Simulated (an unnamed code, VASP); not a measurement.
One calculation of Sb5Se, two programs

The input INCAR:

```
SYSTEM = Sb5Se
  PREC = Accurate
  ENCUT = 520
  EDIFF = 1E-6
  ISMEAR = 0
  SIGMA = 0.1
  LREAL = .False.
  LASPH = .True.
  NELM = 80
  ALGO = Normal
  ISIF = 2
  LWAVE = .False.
  LCHARG = .False.
  GGA = PE
  NBANDS = 24
```

Contents of KPOINTS:

```
Automatic mesh
0
Gamma
  3 3 4
  0 0 0
```

Contents of POSCAR:

```
Sb5Se
1.0
    6.4248273100      0.0000000000      0.0000000000
   -3.2124136600      5.5640636700      0.0000000000
    0.0000000000      0.0000000000      5.3663101100
Sb Se
5 1
Direct
    0.3333333300      0.6666666700      0.0000000000
    0.6666666700      0.3333333300      0.0000000000
    0.5000000000      0.0000000000      0.5000000000
    0.5000000000      0.5000000000      0.5000000000
    0.0000000000      0.5000000000      0.5000000000
    0.0000000000      0.0000000000      0.0000000000
```

Input for the unnamed code:

```yaml
crystal:
  lattice:
    - [6.42482731, 0.0, 0.0]
    - [-3.21241366, 5.56406367, 0.0]
    - [0.0, 0.0, 5.36631011]
  atoms:
    - { symbol: Sb, position: [0.33333333, 0.66666667, 0.0] }
    - { symbol: Sb, position: [0.66666667, 0.33333333, 0.0] }
    - { symbol: Sb, position: [0.5, 0.0, 0.5] }
    - { symbol: Sb, position: [0.5, 0.5, 0.5] }
    - { symbol: Sb, position: [0.0, 0.5, 0.5] }
    - { symbol: Se, position: [0.0, 0.0, 0.0] }
basis:
  ecutwfc: 420
kpoints:
  mp_grid: { grid: [3, 3, 4] }
hamiltonian:
  xc: pbe
scf:
  occupations: { method: gaussian, width: 0.1 }
  lower_state_search: "off"
output:
  forces: true
  stress: true
  eigenvalues: true
```

Change from the starting cell: species swapped into the YRh5 type (P6/mmm, No. 191).

Alike in both runs: task single point; functional PBE; k mesh 3 × 3 × 4; occupations gaussian, width 0.1 eV; no spin polarisation.

|  | VASP | unnamed code |
| --- | --- | --- |
| version | VASP 6.6.1 | unnamed code |
| potentials or method | VASP PAW PBE potentials, release 64 (Sb, Se) | scalar-relativistic, plane waves, PAW |
| plane-wave cutoff (eV) | 520 | 420 |
| valence electrons in the cell | 31 | 91 |

VASP gave:

| Item | Value |
| --- | --- |
| gap on the k mesh at the Fermi level (eV) | none |
| pressure (GPa) | -3.6 |
| traceless stress, the component that is largest in VASP (GPa) | 4.14 |

Question: Estimate the unnamed code's values.

Answer: gap on the k mesh at the Fermi level (eV): none; pressure (GPa): -3.5; traceless stress, the component that is largest in VASP (GPa): 4.16.

A gap of «none» marks a metal or a gap that the smearing closes. VASP's potentials hold 31 valence electrons a cell and the unnamed code's 91, so a difference there can come from the potentials and not from the codes.

The k mesh is coarse, so the values compare programs but aren't converged. Spin-orbit coupling is off throughout.

Cost of the runs:

- unnamed code: 4.8 s of wall time on 1 thread of an Intel Xeon Platinum 8488C (Sapphire Rapids), started by `dft run input.yaml --threads 1 --pin off --max-ram 2560MiB --backend cpu --events-out ev --progress --plain --runs-dir out`.

Each time is that of a single run on a shared host, so it is rough. A run may also have computed things that aren't shown. The unnamed code was a development build.
